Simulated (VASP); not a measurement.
Cu19Si: single point with LDA

Cu19Si, a slab with vacuum:

```xyz
20
Lattice="4.9751 0.0000 0.0000 -2.4876 4.3086 0.0000 0.0000 0.0000 20.1244" Properties=species:S:1:pos:R:3 pbc="T T T"
Cu    0.0000    0.0000    6.0170
Cu    3.7321    2.1547    5.9994
Cu    0.0000    4.3077    5.9994
Cu    1.2430    2.1547    5.9994
Cu    1.2476    0.7203    8.0344
Cu    0.0000    2.8724    7.9922
Cu    3.7275    0.7203    8.0344
Cu    2.4876    2.8679    8.0344
Cu    1.2438    3.5905   10.0622
Cu    0.0000    1.4362   10.0622
Cu   -1.2438    3.5905   10.0622
Cu    3.7275    2.1521   12.0900
Cu    2.4876    4.3086   12.1321
Cu    1.2476    2.1521   12.0900
Cu    0.0000    4.3130   12.0900
Cu    0.0000    2.8724   14.1073
Cu    1.2430    0.7176   14.1249
Cu    2.4876    2.8733   14.1249
Cu    3.7321    0.7176   14.1249
Si    2.4876    1.4362   10.0622
```

* Program: VASP 6.6.1
* Task: single point
* Functional: LDA
* Potentials or basis: VASP PAW LDA potentials, release 64 (Cu, Si)
* Cutoff: 520 eV
* k mesh: 6 × 6 × 1
* Occupations: methfessel-paxton, width 0.1 eV
* Spin: no spin polarisation
* Dipole correction: yes
* Further INCAR settings: ALGO = Normal; EDIFF = 1e-06; NBANDS = 122; NELMDL = -8

```json
{
 "Largest force": "0.034 eV/Å",
 "Band gap on the k mesh": "zero (an odd number of electrons rules out a gap without spin polarisation)"
}
```

Forces on the atoms (eV/Å):
```
Cu   0.000  0.000 -0.022
Cu  -0.006 -0.003 -0.033
Cu   0.000  0.007 -0.033
Cu   0.006 -0.003 -0.033
Cu   0.002  0.001  0.004
Cu   0.000  0.000  0.000
Cu  -0.002  0.001  0.004
Cu   0.000 -0.003  0.004
Cu   0.000  0.000  0.000
Cu   0.000  0.000  0.000
Cu   0.000  0.000  0.000
Cu  -0.002 -0.001 -0.004
Cu   0.000  0.000  0.000
Cu   0.002 -0.001 -0.004
Cu   0.000  0.003 -0.004
Cu   0.000  0.000  0.022
Cu   0.006  0.003  0.033
Cu   0.000 -0.007  0.033
Cu  -0.006  0.003  0.033
Si   0.000  0.000  0.000
```

Levels at points of the mesh, in eV from the Fermi level:
```csv
k point,band 104,band 105,band 106,band 107,band 108,band 109,band 110,band 111
"(0.00, 0.00, 0.00)",-0.73,-0.60,0.11,0.11,0.32,0.32,0.64,1.00
"(0.50, 0.00, 0.00)",-1.04,-0.96,0.02,0.03,0.54,0.65,0.95,1.07
```

It took 29 min on 1 thread of Oxide Virtual Turin-like Processor, with other jobs on the host, peak memory 0.51 GiB.
